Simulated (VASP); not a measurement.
Set up this calculation in VASP 6.6.1, as the native input.

| Quantity | Value |
| --- | --- |
| Task | single point |
| Functional | r2SCAN |
| Potentials or basis | VASP PAW PBE potentials, release 64 (O, Se, Cr_pv) |
| Cutoff | 520 eV |
| k mesh | 5 × 5 × 5 |
| Occupations | gaussian, width 0.0115 eV |
| Spin | no spin polarisation |
| Dipole correction | no |
| Further INCAR settings | ALGO = Normal; EDIFF = 1e-07; NBANDS = 53 |

The system is Cr2Se2O.

```xyz
10
Lattice="5.0525 3.1276 0.0000 5.0525 -3.1276 0.0000 0.0000 0.0000 -5.5233" Properties=species:S:1:pos:R:3 pbc="T T T"
O     5.0525   -1.7971   -4.2530
O     5.0525    1.7971   -1.4913
Se    1.7866    0.9452   -3.9685
Se    8.3185   -0.9452   -1.2068
Se    8.3185    0.9452   -3.9685
Se    1.7866   -0.9452   -1.2068
Cr    2.2130    0.7688   -2.0619
Cr    7.8921   -0.7688   -4.8235
Cr    7.8921    0.7688   -2.0619
Cr    2.2130   -0.7688   -4.8235
```

These files were run (other wordings do the same):

POSCAR

```
Cr2Se2O
1.0
    5.0525392100      3.1276046200      0.0000000000
    5.0525392100     -3.1276046200      0.0000000000
    0.0000000000      0.0000000000     -5.5233231100
O Se Cr
2 4 4
Direct
    0.2127000000      0.7873000000      0.7700000000
    0.7873000000      0.2127000000      0.2700000000
    0.3279000000      0.0257000000      0.7185000000
    0.6721000000      0.9743000000      0.2185000000
    0.9743000000      0.6721000000      0.7185000000
    0.0257000000      0.3279000000      0.2185000000
    0.3419000000      0.0961000000      0.3733000000
    0.6581000000      0.9039000000      0.8733000000
    0.9039000000      0.6581000000      0.3733000000
    0.0961000000      0.3419000000      0.8733000000
```

INCAR.step1

```
PREC = Accurate ; ENCUT = 520
ISMEAR = 0 ; SIGMA = 0.0115
LREAL = False ; LASPH = True
NELM = 100 ; NBANDS = 53
GGA = PE ; ALGO = Normal
EDIFF = 1E-4 ; LWAVE = True
LCHARG = False
```

INCAR.step2

```
PREC = Accurate ; ENCUT = 520
EDIFF = 1E-7 ; ISMEAR = 0
SIGMA = 0.0115 ; LREAL = False
LASPH = True ; NELM = 100
ALGO = Normal ; ISIF = 2
LWAVE = False ; LCHARG = False
METAGGA = R2SCAN ; LMIXTAU = True
NBANDS = 53 ; ISTART = 1
```

KPOINTS

```
regular mesh
0
Gamma
  5 5 5
```

Potentials or basis: VASP PAW PBE potentials, release 64 (O, Se, Cr_pv).

Launch:

```bash
$ cat potpaw_PBE.64/O/POTCAR potpaw_PBE.64/Se/POTCAR potpaw_PBE.64/Cr_pv/POTCAR > POTCAR
$ cp INCAR.step1 INCAR
$ mpirun -np 1 vasp_std > vasp.out
$ cp INCAR.step2 INCAR
$ mpirun -np 1 vasp_std > vasp.out
```

Results of the run:

```json
{
 "Pressure": "59.3 GPa",
 "Largest force": "7.212 eV/Å",
 "Band gap on the k mesh": "zero (bands 42 and 43 overlap by 0.23 eV)"
}
```

Caveat: the cell stands under pressure; the PAW data sets were made with another functional, which shifts forces and pressure a little; the run has no spin polarisation; semilocal functionals often make such compounds metallic where correlation or magnetic order opens a gap, which also shifts bond lengths.

Run time: 8.5 min on 1 thread of Intel(R) Xeon(R) 6975P-C (Granite Rapids), on a shared host, peak memory 0.46 GiB.
